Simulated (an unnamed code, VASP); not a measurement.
# One calculation of Al, two programs

Contents of INCAR:

```
ALGO = Fast
EDIFF = 1E-6
ENCUT = 520
GGA = PE
ISIF = 2
ISMEAR = 0
LASPH = T
LCHARG = F
LREAL = F
LWAVE = F
NBANDS = 14
NELM = 80
PREC = Accurate
SIGMA = 0.15
```

File KPOINTS:

```
k-points
0
Gamma
  16 16 5
```

File POSCAR:

```
Al
1.0
   -1.6174623135      1.6174623135     -1.6174623135
   -1.6174623135     -1.6174623135      1.6174623135
   -0.6469849254      5.8228643288      7.1168341796
Al
4
Direct
    0.0000000000     -0.3500000000      0.8750000000
    0.5000000000      0.4500000000      0.1250000000
    0.0000000000     -0.1500000000      0.3750000000
    0.5000000000      0.2500000000      0.6250000000
```

Input for the unnamed code:

```yaml
crystal:
  lattice:
    - [-1.6174623135, 1.6174623135, -1.6174623135]
    - [-1.6174623135, -1.6174623135, 1.6174623135]
    - [-0.6469849254, 5.8228643288, 7.1168341796]
  atoms:
    - { symbol: Al, position: [0.0, -0.35, 0.875] }
    - { symbol: Al, position: [0.5, 0.45, 0.125] }
    - { symbol: Al, position: [0.0, -0.15, 0.375] }
    - { symbol: Al, position: [0.5, 0.25, 0.625] }
basis:
  ecutwfc: 420
kpoints:
  mp_grid: { grid: [16, 16, 5] }
hamiltonian:
  xc: pbe
  pseudopotentials: { kind: paw, paw: { folder: soft_1 } }
scf:
  occupations: { method: gaussian, width: 0.15 }
output:
  forces: true
  stress: true
  eigenvalues: true
  write_density: true
  write_potential: true
  elf: true
  volumetric_format: npy
```

Alike in both runs: task single point; functional PBE; k mesh 16 × 16 × 5; occupations gaussian, width 0.15 eV; no spin polarisation.

```csv
,VASP,unnamed code
version,VASP 6.6.1,unnamed code
potentials or method,"VASP PAW PBE potentials, release 64 (Al)","scalar-relativistic, plane waves, PAW"
plane-wave cutoff (eV),520,420
valence electrons in the cell,12,12
```

```csv
,VASP,unnamed code,unnamed code less VASP
gap on the k mesh at the Fermi level (eV),none,none,-
pressure (GPa),0.8,0.8,0.00
"traceless stress, the component that is largest in VASP (GPa)",-1.53,-1.53,-0.001
rms of the force components (eV/Å),0.162,0.162,-0.0002
```

Atom by atom the forces differ by 0.000 eV/Å (rms over components). A gap of «none» marks a metal or a gap that the smearing closes.

How long it took:

- unnamed code: 42 s of wall time on 2 threads of an Arm Neoverse N1, started by `dft run input.yaml --threads 2 --pin off --max-ram 4096MiB --backend cpu --events-out ev --progress --plain --runs-dir out`.

Each run was timed once on a shared host, so it is rough. A time includes anything else that the run computed. The unnamed code was a development build. These times show the scale of the cost.
